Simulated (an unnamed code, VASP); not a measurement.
**Two plane-wave programs on Ga2TeAs2**

INCAR

```
SYSTEM = Ga2TeAs2
  PREC = Accurate
  ENCUT = 500
  EDIFF = 1E-7
  ISMEAR = 0
  SIGMA = 0.1
  LREAL = .FALSE.
  LASPH = .TRUE.
  NELM = 120
  ALGO = Normal
  ISIF = 3
  LWAVE = .FALSE.
  LCHARG = .FALSE.
  GGA = PE
  IBRION = 2
  NSW = 90
  EDIFFG = -0.04
  GGA_COMPAT = .FALSE.
  NELMIN = 4
```

The input KPOINTS:

```
Automatic mesh
0
G
  4 4 4
  0 0 0
```

The input POSCAR:

```
Ga2TeAs2
1.0
    4.4428231400      0.0000000000      0.0000000000
    0.0000000000      4.4428231400      0.0000000000
    0.0000000000      0.0000000000      5.9698795200
Ga Te As
2 1 2
Direct
    0.5000000000      0.5000000000      0.7053193400
    0.5000000000      0.5000000000      0.2946806600
    0.0000000000      0.0000000000      0.0000000000
    0.5000000000      0.0000000000      0.5000000000
    0.0000000000      0.5000000000      0.5000000000
```

Input for the unnamed code:

```yaml
crystal:
  lattice:
    - [4.44282314, 0.0, 0.0]
    - [0.0, 4.44282314, 0.0]
    - [0.0, 0.0, 5.96987952]
  atoms:
    - { symbol: Ga, position: [0.5, 0.5, 0.70531934] }
    - { symbol: Ga, position: [0.5, 0.5, 0.29468066] }
    - { symbol: Te, position: [0.0, 0.0, 0.0] }
    - { symbol: As, position: [0.5, 0.0, 0.5] }
    - { symbol: As, position: [0.0, 0.5, 0.5] }
basis:
  ecutwfc: 420
kpoints:
  mp_grid: { grid: [4, 4, 4] }
hamiltonian:
  xc: pbe
scf:
  occupations: { method: gaussian, width: 0.1 }
  lower_state_search: "off"
output:
  forces: true
  stress: true
  eigenvalues: true
relax:
  adjacent_minimum: "off"
  f_tol: 0.04
  max_steps: 70
  cell: { stress_tol: 0.4 }
```

Change from the starting cell: species swapped into the BaP2Pd2 type (P4/mmm, No. 123).

Alike in both runs: task relaxation of cell and atoms; functional PBE; k mesh 4 × 4 × 4; occupations gaussian, width 0.1 eV; no spin polarisation.

```csv
,VASP,unnamed code
version,VASP 6.6.1,unnamed code
potentials or method,"VASP PAW PBE potentials, release 64 (Ga_d, Te, As), cutoff 500 eV","scalar-relativistic, plane waves, PAW"
valence electrons in the cell,42,72
```

The unnamed code gave:

| Quantity | Value |
| --- | --- |
| gap on the k mesh at the Fermi level, each at its own relaxed structure (eV) | none |
| relaxed volume (Å³/atom) | 23.16 |
| relaxed cell length with the largest relative difference (Å) | 5.274 |

What did VASP give for the same quantities?

gap on the k mesh at the Fermi level, each at its own relaxed structure (eV): none; relaxed volume (Å³/atom): 22.39; relaxed cell length with the largest relative difference (Å): 7.607.

A gap of «none» marks a metal or a gap that the smearing closes. One of these differences is far larger than is usual between the two programs; its cause wasn't traced. VASP's potentials hold 42 valence electrons a cell and the unnamed code's 72, so a difference there can come from the potentials and not from the codes.

Neither program's run includes spin-orbit coupling.

How long it took:

- unnamed code: 58 s of wall time on 1 thread of an Intel Xeon Platinum 8375C (Ice Lake), started by `dft run input.yaml --threads 1 --pin off --max-ram 2560MiB --backend cpu --events-out ev --progress --plain --runs-dir out`.

Each run was timed once on a shared host, so it is rough. The unnamed code's time covers its whole relaxation, of 7 steps. The unnamed code was a development build. These times show the scale of the cost.
